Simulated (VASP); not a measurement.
# Yb (Im-3m) in VASP: notebook, part 3 of 3

VASP 6.6.1.

## 4. Electric field gradients, PBE (35.96 Å³/atom)

This run uses another cell than the first one, of 35.96 Å³/atom.

INCAR reads:

```
SYSTEM = Yb
  PREC = Accurate
  ENCUT = 520
  EDIFF = 1E-8
  ISMEAR = -1
  SIGMA = 0.05
  LREAL = .FALSE.
  LASPH = .TRUE.
  NELM = 60
  ALGO = Normal
  ISIF = 2
  LWAVE = .FALSE.
  LCHARG = .FALSE.
  GGA = PE
  LEFG = .TRUE.
  NBANDS = 18
```

KPOINTS reads:

```
Automatic mesh
0
G
  15 15 15
  0 0 0
```

POSCAR reads:

```
Yb
1.0
   -2.0793297328      2.0793297328      2.0793297328
    2.0793297328     -2.0793297328      2.0793297328
    2.0793297328      2.0793297328     -2.0793297328
Yb
1
Direct
    0.0000000000      0.0000000000      0.0000000000
```

Potentials or basis: VASP PAW PBE potentials, release 64 (Yb).

Run with:

```
> cat potpaw_PBE.64/Yb/POTCAR > POTCAR
> mpirun -np 1 vasp_std > vasp.out
```

OUTCAR:

```text
SYSTEM = Yb
   PREC = Accurate
   ENCUT = 520
   EDIFF = 1E-8
   ISMEAR = -1
   LREAL = .FALSE.
   LASPH = .TRUE.
   NELM = 60
   ISIF = 2
   GGA = PE

 ion  position               nearest neighbor table
   1  0.000  0.000  0.000-

  LATTYP: Found a body centered cubic cell.
 ALAT       =     4.1586594656

  Lattice vectors:

 A1 = (  -2.0793297328,   2.0793297328,   2.0793297328)
 A2 = (   2.0793297328,  -2.0793297328,   2.0793297328)
 A3 = (   2.0793297328,   2.0793297328,  -2.0793297328)

Analysis of symmetry for initial positions (statically):
=====================================================================
 Subroutine PRICEL returns:
 Original cell was already a primitive cell.

 Routine SETGRP: Setting up the symmetry group for a
 body centered cubic supercell.

 Subroutine GETGRP returns: Found 48 space group operations
 (whereof 48 operations were pure point group operations)
[... 683 lines left out ...]

 VOLUME and BASIS-vectors are now :
 -----------------------------------------------------------------------------
  energy-cutoff  :      520.00
  volume of cell :       35.96
      direct lattice vectors                 reciprocal lattice vectors
    -2.079329733  2.079329733  2.079329733     0.000000000  0.240462103  0.240462103
     2.079329733 -2.079329733  2.079329733     0.240462103  0.000000000  0.240462103
     2.079329733  2.079329733 -2.079329733     0.240462103  0.240462103  0.000000000

 POSITION                                       TOTAL-FORCE (eV/Angst)
 -----------------------------------------------------------------------------------
      0.00000      0.00000      0.00000        -0.000000     -0.000000     -0.000000
 -----------------------------------------------------------------------------------
    total drift:                                0.000000     -0.000000     -0.000000

  FREE ENERGIE OF THE ION-ELECTRON SYSTEM (eV)
  ---------------------------------------------------
  free  energy   TOTEN  =        -3.5785734145 eV

  energy  without entropy=       -3.5652243549  energy(sigma->0) =       -3.57189888

 Electric field gradients (V/A^2)
---------------------------------------------------------------------
 ion       V_xx      V_yy      V_zz      V_xy      V_xz      V_yz
---------------------------------------------------------------------
   1       0.000     0.000    -0.000     0.000     0.000     0.000
---------------------------------------------------------------------

 Electric field gradients after diagonalization (V/A^2)
 (convention: |V_zz| > |V_xx| > |V_yy|)
----------------------------------------------------------------------
 ion       V_xx      V_yy      V_zz     asymmetry (V_yy - V_xx)/ V_zz
----------------------------------------------------------------------
   1      -0.000    -0.000     0.001       0.000
----------------------------------------------------------------------

           NMR quadrupolar parameters

 Cq : quadrupolar parameter    Cq=e*Q*V_zz/h
 eta: asymmetry parameters     (V_yy - V_xx)/ V_zz
 Q  : nuclear electric quadrupole moment in mb (millibarn)
----------------------------------------------------------------------
 ion       Cq(MHz)       eta       Q (mb)
----------------------------------------------------------------------
   1       0.000       0.000       1.000
----------------------------------------------------------------------
```

OSZICAR:

```text
N       E                     dE             d eps       ncg     rms          rms(c)
DAV:   1     0.118061259038E+03    0.11806E+03   -0.86301E+03  5426   0.899E+03
DAV:   2     0.121738787376E+02   -0.10589E+03   -0.10244E+03  5534   0.547E+02
DAV:   3    -0.133525002299E+01   -0.13509E+02   -0.13357E+02  6320   0.117E+02
[... 23 lines left out ...]
DAV:  27    -0.357857361494E+01   -0.67278E-06   -0.99619E-07  7584   0.275E-02    0.195E-02
DAV:  28    -0.357857344331E+01    0.17163E-06   -0.18959E-07  7886   0.753E-03    0.158E-03
DAV:  29    -0.357857342675E+01    0.16562E-07   -0.45397E-09  2892   0.249E-03    0.327E-04
DAV:  30    -0.357857341480E+01    0.11951E-07   -0.12916E-09  2884   0.116E-03    0.276E-03
DAV:  31    -0.357857341453E+01    0.27012E-09   -0.98679E-10  2886   0.938E-04
   1 F= -.35785734E+01 E0= -.35718989E+01  d E =-.133491E-01
```

stdout:

```text
POSCAR found type information on POSCAR Yb
 POSCAR found :  1 types and       1 ions
 scaLAPACK will be used
 LDA part: xc-table for (Slater+PW92), standard interpolation
 POSCAR, INCAR and KPOINTS ok, starting setup
 FFT: planning ... GRIDC
 FFT: planning ... GRID_SOFT
 FFT: planning ... GRID
 WAVECAR not read
 entering main loop
ion   1
```

It took 3.2 min on 1 thread of Intel Xeon Platinum 8488C (Sapphire Rapids), shared host; peak memory 0.23 GiB.

Results:

```yaml
Free_energy: -3.5786 eV
Pressure: -1.0 GPa
Band_gap_on_the_k_mesh: zero (bands 12 and 13 overlap by 0.64 eV)
Largest_electric_field_gradient_by_atom: under 0.05 V/Å² on every atom
```

Levels at points of the mesh, in eV from the Fermi level:
| k point | band 8 | band 9 | band 10 | band 11 | band 12 | band 13 | band 14 | band 15 | band 16 | band 17 |
| --- | --- | --- | --- | --- | --- | --- | --- | --- | --- | --- |
| (0.00, 0.00, 0.00) | -0.43 | -0.30 | -0.30 | -0.30 | -0.27 | 2.93 | 2.93 | 2.93 | 4.82 | 4.82 |

Caveat: spin-orbit coupling is left out, which moves the levels of the heavy elements.

## 5. Electric field gradients, PBE+U

This run uses another cell than the first one, of 34.58 Å³/atom.

INCAR reads:

```
  ALGO = Normal
  EDIFF = 1E-8
  ENCUT = 520
  GGA = PE
  ISIF = 2
  ISMEAR = -1
  LASPH = T
  LCHARG = F
  LDAU = T
  LDAUJ = 0
  LDAUL = 3
  LDAUPRINT = 1
  LDAUTYPE = 2
  LDAUU = 1
  LEFG = T
  LMAXMIX = 6
  LREAL = F
  LWAVE = F
  NBANDS = 18
  NELM = 150
  PREC = Accurate
  SIGMA = 0.05
```

KPOINTS reads:

```
k-points
0
Gamma
  15 15 15
```

POSCAR reads:

```
Yb
1.0
   -2.0523223936      2.0523223936      2.0523223936
    2.0523223936     -2.0523223936      2.0523223936
    2.0523223936      2.0523223936     -2.0523223936
Yb
1
Direct
    0.0000000000      0.0000000000      0.0000000000
```

Potentials or basis: VASP PAW PBE potentials, release 64 (Yb).

Run with:

```
> cat potpaw_PBE.64/Yb/POTCAR > POTCAR
> mpirun -np 1 vasp_std > vasp.out
```

OUTCAR:

```text
EDIFF = 1E-8
   ENCUT = 520
   GGA = PE
   ISIF = 2
   ISMEAR = -1
   LASPH = T
   LREAL = F
   NELM = 150
   PREC = Accurate

 ion  position               nearest neighbor table
   1  0.000  0.000  0.000-

  LATTYP: Found a body centered cubic cell.
 ALAT       =     4.1046447872

  Lattice vectors:

 A1 = (  -2.0523223936,   2.0523223936,   2.0523223936)
[... 754 lines left out ...]
 -----------------------------------------------------------------------------------
    total drift:                               -0.000000     -0.000000     -0.000000

  FREE ENERGIE OF THE ION-ELECTRON SYSTEM (eV)
  ---------------------------------------------------
  free  energy   TOTEN  =        -3.4036947089 eV

  energy  without entropy=       -3.3955289419  energy(sigma->0) =       -3.39961183

 Electric field gradients (V/A^2)
---------------------------------------------------------------------
 ion       V_xx      V_yy      V_zz      V_xy      V_xz      V_yz
---------------------------------------------------------------------
   1      -0.000    -0.000     0.000     0.002     0.002     0.002
---------------------------------------------------------------------

 Electric field gradients after diagonalization (V/A^2)
 (convention: |V_zz| > |V_xx| > |V_yy|)
----------------------------------------------------------------------
 ion       V_xx      V_yy      V_zz     asymmetry (V_yy - V_xx)/ V_zz
----------------------------------------------------------------------
   1      -0.002    -0.002     0.005       0.000
----------------------------------------------------------------------

           NMR quadrupolar parameters

 Cq : quadrupolar parameter    Cq=e*Q*V_zz/h
 eta: asymmetry parameters     (V_yy - V_xx)/ V_zz
 Q  : nuclear electric quadrupole moment in mb (millibarn)
----------------------------------------------------------------------
 ion       Cq(MHz)       eta       Q (mb)
----------------------------------------------------------------------
   1       0.000       0.000       1.000
----------------------------------------------------------------------
```

OSZICAR:

```text
N       E                     dE             d eps       ncg     rms          rms(c)
DAV:   1     0.117814839627E+03    0.11781E+03   -0.88286E+03  5454   0.926E+03
DAV:   2     0.124286620194E+02   -0.10539E+03   -0.10179E+03  5414   0.557E+02
DAV:   3    -0.126405103865E+01   -0.13693E+02   -0.13563E+02  6376   0.120E+02
DAV:   4    -0.349931905821E+01   -0.22353E+01   -0.22273E+01  8478   0.355E+01
[... 21 lines left out ...]
DAV:  26    -0.340369480673E+01    0.73638E-07   -0.13302E-07  7030   0.124E-02    0.796E-03
DAV:  27    -0.340369475317E+01    0.53564E-07   -0.50338E-08  4488   0.716E-03    0.396E-03
DAV:  28    -0.340369472832E+01    0.24854E-07   -0.15180E-08  3596   0.366E-03    0.235E-03
DAV:  29    -0.340369471349E+01    0.14825E-07   -0.16678E-08  3186   0.441E-03    0.155E-03
DAV:  30    -0.340369470888E+01    0.46157E-08   -0.19767E-08  3216   0.477E-03
   1 F= -.34036947E+01 E0= -.33996118E+01  d E =-.816577E-02
```

It took 2.9 min on 1 thread of Intel Xeon Platinum 8488C (Sapphire Rapids), shared host; peak memory 0.23 GiB.

What came out:

```
Free energy                             : -3.4037 eV
Pressure                                : 0.3 GPa
Band gap on the k mesh                  : zero (bands 12 and 13 overlap by 0.76 eV)
Largest electric field gradient by atom : under 0.05 V/Å² on every atom
```

Levels at points of the mesh, in eV from the Fermi level:
```csv
k point,band 8,band 9,band 10,band 11,band 12,band 13,band 14,band 15,band 16,band 17
"(0.00, 0.00, 0.00)",-0.50,-0.38,-0.38,-0.38,-0.35,3.06,3.06,3.06,5.02,5.02
```

Eigenvalues of the final occupation matrices:
```
    site  spin  trace                         eigenvalues
site 1 f     1   6.83  0.96 0.96 0.96 0.98 0.98 0.98 0.99
site 1 f     2   6.83  0.96 0.96 0.96 0.98 0.98 0.98 0.99
```

Caveat: spin-orbit coupling is left out, which moves the levels of the heavy elements; U without spin polarisation on a metal has little footing.

## 6. Summary

| level | U | cell | gap on the mesh (eV) | pressure (GPa) |
| --- | --- | --- | --- | --- |
| PBE | - | a = 3.531 Å, angles 109.5°, 1 atom | none | 0.1 |
| PBE | - | a = 3.555 Å, angles 109.5°, 1 atom | none | -0.3 |
| PBE | - | a = 3.602 Å, angles 109.5°, 1 atom | none | -1.0 |
| PBE+U | Yb f U = 1.0 eV | a = 3.555 Å, angles 109.5°, 1 atom | none | 0.3 |

Alike in all rows: task electric field gradients; potentials or basis VASP PAW PBE potentials, release 64 (Yb); no spin polarisation; k mesh 15 × 15 × 15; cutoff (eV) 520; smearing fermi-dirac 0.05 eV.

Caveats: spin-orbit coupling is left out, which moves the levels of the heavy elements; U without spin polarisation on a metal has little footing (at least some runs).

Absolute energies hang on the potentials; compare differences alone.
